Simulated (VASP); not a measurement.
Here is a VASP 6.6.1 calculation.

File INCAR:

```
PREC = Accurate ; ENCUT = 650
EDIFF = 1E-8 ; ISMEAR = -1
SIGMA = 0.03 ; LREAL = False
LASPH = True ; NELM = 120
ALGO = Normal ; ISIF = 2
LWAVE = False ; LCHARG = False
GGA = CA ; LEFG = True
NBANDS = 15 ; GGA_COMPAT = False
```

File KPOINTS:

```
regular mesh
0
Gamma
  9 9 12
```

File POSCAR:

```
Li2Pt
1.0
    4.1859989866      0.0000000000      0.0000000000
   -2.0929994933      3.6251814627      0.0000000000
    0.0000000000      0.0000000000      2.6876100000
Li Pt
2 1
Direct
    0.3333333333      0.6666666667      0.5000000000
    0.6666666667      0.3333333333      0.5000000000
    0.0000000000      0.0000000000      0.0000000000
```

Potentials or basis: VASP PAW LDA potentials, release 64 (Li_sv, Pt).

Launch:

```console
$ cat potpaw_LDA.64/Li_sv/POTCAR potpaw_LDA.64/Pt/POTCAR > POTCAR
$ mpirun -np 1 vasp_std > vasp.out
```

(1) Estimate the band gap on the k mesh.

(2) What does it give for the pressure?

Results:

(1) zero (bands 8 and 9 overlap by 1.84 eV).

(2) -5.4 GPa.

Caveat: the cell differs from its parent crystal (zz strain of +1 %); the cell stands under tension; without QUAD_EFG the Cq values of the log hold for a quadrupole moment of 1 mb, not for the nuclei; spin-orbit coupling is left out, which moves the levels of the heavy elements.

Run time: the VASP run behind this (3 atoms in its input) needed 46 s of wall time on one MPI rank of Intel Xeon 8481C. The host was shared, so the time is rough.
